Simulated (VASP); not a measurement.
A run of VASP 6.6.1 is set up as follows.

Contents of INCAR:

```
SYSTEM = Si4C
ALGO     = Normal         ! electronic algorithm
EDIFF    = 1E-6           ! SCF threshold, eV
ENCUT    = 600            ! plane-wave cutoff, eV
GGA      = PE             ! functional
GGA_COMPAT= .FALSE.      
ISIF     = 2              ! what is computed and relaxed
ISMEAR   = 0              ! smearing method
LASPH    = .TRUE.         ! aspherical terms in the spheres
LCHARG   = .FALSE.        ! write CHGCAR
LREAL    = .FALSE.        ! projectors in reciprocal space
LWAVE    = .FALSE.        ! write WAVECAR
NBANDS   = 18             ! bands
NELM     = 120            ! most SCF steps
PREC     = Accurate       ! precision mode
SIGMA    = 0.2            ! smearing width, eV
```

The input KPOINTS:

```
k-points
0
G
  6 6 2
  0 0 0
```

File POSCAR:

```
Si4C
1.0
    2.9669179104     -0.0000000030      0.0000000000
   -1.4834589526      2.5694262829      0.0000000000
    0.0000000000      0.0000000000      8.0761576295
Si C
4 1
Direct
    0.3333333333      0.6666666667      0.8552117886
    0.3333333333      0.6666666667      0.3854977730
    0.6666666667      0.3333333333      0.1447882114
    0.6666666667      0.3333333333      0.6145022270
    0.0000000000      0.0000000000      0.0000000000
```

Potentials or basis: VASP PAW PBE potentials, release 64 (Si, C).

Command:

```console
$ cat potpaw_PBE.64/Si/POTCAR potpaw_PBE.64/C/POTCAR > POTCAR
$ mpirun -np 1 vasp_std > vasp.out
```

**Question.** What does it give for the pressure?

**Answer.** 0.2 GPa.

**Question.** Predict the largest force.

**Answer.** 0.041 eV/Å.

**Question.** Estimate the band gap on the k mesh.

**Answer.** Zero (bands 10 and 11 overlap by 7.70 eV).

Forces in eV/Å, atoms in the order of the input:
```
Si   0.000  0.000 -0.010
Si   0.000  0.000 -0.041
Si   0.000  0.000  0.010
Si   0.000  0.000  0.041
C    0.000  0.000  0.000
```

Caveat: the k points lie up to 0.41 Å⁻¹ apart, too coarse for converged energies and pressures of a metal.

Time and hardware: the PBE single point behind this (5 atoms in its input) took 15 s on one MPI rank of Intel Xeon (Emerald Rapids). The host was shared, so the time is rough.
